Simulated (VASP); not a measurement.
The system is Ge2As.

```xyz
3
Lattice="3.8054 0.0000 0.0000 -1.9027 3.2956 0.0000 0.0000 0.0000 5.6427" Properties=species:S:1:pos:R:3 pbc="T T T"
Ge    0.0000    2.1971    2.8213
Ge    1.9027    1.0985    2.8213
As    0.0000    0.0000    0.0000
```

The cell was generated, and may not be a known phase.

- Program: VASP 6.6.1
- Task: relaxation of cell and atoms
- Functional: PBE
- Potentials or basis: VASP PAW PBE potentials, release 64 (Ge_d, As)
- Cutoff: 500 eV
- k mesh: 6 × 6 × 4
- Occupations: gaussian, width 0.2 eV
- Spin: no spin polarisation

At the start: pressure 7.9 GPa; volume 23.59 Å³/atom.

Problem. How do energy, volume and symmetry change on relaxing?

Solution. Over 9 steps the energy falls by 755.0 meV/atom and the volume is 19.50 Å³/atom (-17.3 %); space group P6/mmm (No. 191, to 0.1 Å) before and after.

Step by step:
```csv
step,energy change (eV),largest force (eV/Å),pressure (GPa),volume (Å³)
1,0.0000,0.0000,7.92,70.77
2,-0.7577,0.0000,-4.45,82.72
3,-0.7590,0.0000,-4.57,83.00
4,-1.1887,0.0000,-3.90,76.83
5,-2.0627,0.0000,4.85,56.64
6,-2.2427,0.0000,-1.13,58.92
7,-2.2639,0.0000,-0.45,58.59
8,-2.2638,0.0000,-0.06,58.40
9,-2.2649,0.0000,-0.25,58.50
```

Final structure:
```cif
data_structure
_symmetry_space_group_name_H-M 'P 1'
_symmetry_Int_Tables_number 1
_cell_length_a 4.6494
_cell_length_b 4.6494
_cell_length_c 3.1248
_cell_angle_alpha 90.000
_cell_angle_beta 90.000
_cell_angle_gamma 120.000
_cell_volume 58.50
loop_
_atom_site_label
_atom_site_type_symbol
_atom_site_fract_x
_atom_site_fract_y
_atom_site_fract_z
_atom_site_occupancy
Ge1 Ge 0.33333 0.66667 0.50000 1
Ge2 Ge 0.66667 0.33333 0.50000 1
As1 As 0.00000 0.00000 0.00000 1
```

Caveat: the volume moved by over 15 % at a fixed basis, so the end points are rough; an odd number of electrons without spin polarisation forces a metal; a magnetic or distorted state may lie lower.

The PBE cell relaxation behind this (3 atoms in its input) took 3.2 min (wall time) on one MPI rank of Intel Xeon 8481C. The command was `mpirun -np 1 vasp_std > vasp.out`. The host was shared with other jobs.
